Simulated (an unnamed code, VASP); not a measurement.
## Tl: VASP beside the unnamed code

```
Tl
1.0
     1.73260    1.00032    8.23317
    -1.73260    1.00032    8.23317
     0.00000   -2.00064    8.23317
Tl
3
Direct
  0.00000 0.00000 0.00000
  0.22126 0.22126 0.22126
  0.77874 0.77874 0.77874
```

Alike in both runs: functional PBEsol; k mesh 15 × 15 × 15; occupations gaussian, width 0.1 eV; no spin polarisation.

The unnamed code relaxed the structure, and its values are those at the end. VASP's run is a single point on that final structure, the one shown.

|  | VASP | unnamed code |
| --- | --- | --- |
| version | VASP 6.6.1 | unnamed code |
| potentials or method | VASP PAW PBE potentials, release 64 (Tl_d) | scalar-relativistic, plane waves, PAW |
| plane-wave cutoff (eV) | 520 | 420 |
| valence electrons in the cell | 39 | 39 |

The unnamed code gave:

- gap on the k mesh at the Fermi level (eV): none
- pressure (GPa): 0.0

Estimate VASP's values.

gap on the k mesh at the Fermi level (eV): none; pressure (GPa): -0.1.

VASP's potentials were made for PBE, not for PBEsol. A gap of «none» marks a metal or a gap that the smearing closes.

Spin-orbit coupling is off throughout.
